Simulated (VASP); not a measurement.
# B15HN16 (a cell with a defect): single point with PBE

The system is B15HN16 (a cell with a defect).

```xyz
32
Lattice="-3.6241 3.6241 -3.6241 3.6241 3.6241 3.6241 3.6241 -3.6241 -3.6241" Properties=species:S:1:pos:R:3 pbc="T T T"
B    -0.0136   -0.0067    0.0136
B     3.6143   -1.7938   -1.8339
B     3.6143    0.0219   -0.0183
B     3.6105    1.7984    1.8188
B     1.8339   -1.7938   -3.6143
B     1.8339    1.8023   -0.0183
B     1.8112    3.6250    1.8112
B     0.0183    0.0219   -3.6143
B     0.0183    1.8023   -1.8339
B    -0.0096    3.6022    0.0096
B     3.6146    1.8025   -1.7901
B    -1.8188    1.7984   -3.6105
B    -1.8112    3.6250   -1.8112
B     1.7901    1.8025   -3.6146
B     1.8129    3.6233   -1.8129
N     0.8472   -0.9648   -0.8472
N     0.9202    0.8919    0.9000
N     4.5282   -0.8878   -0.9243
N     4.5444    0.9121    0.9201
N    -0.9000    0.8919   -0.9202
N     2.8035   -0.9837   -2.8035
N     2.8035    0.9915   -0.8284
N     2.7241    2.7323    0.9201
N     0.9243   -0.8878   -4.5282
N     0.8284    0.9915   -2.8035
N     0.9243    2.7161   -0.9243
N     0.9066    4.5231    0.9130
N    -0.9201    0.9121   -4.5444
N    -0.9201    2.7323   -2.7241
N    -0.9130    4.5231   -0.9066
N     2.7111    2.7187   -2.7111
H     1.4457   -0.3663   -1.4457
```

- Program: VASP 6.6.1
- Task: single point
- Functional: PBE
- Potentials or basis: VASP PAW PBE potentials, release 64 (B, N, H)
- Cutoff: 520 eV
- k mesh: 1 × 1 × 1, shifted
- Occupations: gaussian, width 0.01 eV
- Spin: collinear spin
- Fixed moment: 1 μB

* Largest force: 0.037 eV/Å
* Net moment: 1.00 μB per cell
* Site moments: B -0.00, +0.00, -0.01 (each value once); N +0.01, +0.03, +0.02, +0.18 (each value once); H -0.00 μB
* Valence electrons inside the program's atomic spheres: B 2.06, 2.08 (each value once); N 4.06, 3.97, 3.98 (each value once); H 0.70

Forces in eV/Å, atoms in the order of the input:
```
B    0.001  0.001 -0.001
B    0.007 -0.008  0.016
B    0.007 -0.016  0.008
B    0.001  0.001 -0.001
B   -0.016 -0.008 -0.007
B   -0.016  0.007  0.008
B    0.000  0.002 -0.002
B   -0.008 -0.016 -0.007
B   -0.008  0.007  0.016
B    0.006  0.017 -0.006
B    0.006  0.006 -0.017
B    0.001  0.001 -0.001
B    0.002  0.002  0.000
B    0.017  0.006 -0.006
B    0.002  0.000 -0.002
N    0.021  0.021 -0.021
N   -0.002  0.007  0.003
N    0.003 -0.005  0.005
N   -0.002 -0.003 -0.007
N   -0.003  0.007  0.002
N   -0.007  0.002  0.007
N   -0.007 -0.007 -0.002
N   -0.003 -0.002 -0.007
N   -0.005 -0.005 -0.003
N    0.002 -0.007  0.007
N   -0.005  0.003  0.005
N   -0.002 -0.002  0.002
N    0.007 -0.003  0.002
N    0.007 -0.002  0.003
N   -0.002 -0.002  0.002
N   -0.002 -0.002  0.002
H   -0.004 -0.004  0.004
```

Run time: 96 s on 1 thread of Intel(R) Xeon(R) Processor (Emerald Rapids) (shared host), peak memory 0.4 GiB.

Caveat: the k points lie up to 1.23 Å⁻¹ apart, too coarse for converged energies, forces and pressures; the cell carries a net charge on a neutralising background, which shifts energy and pressure; the total moment is fixed, so each spin has its own Fermi level and the state may be an excited one.
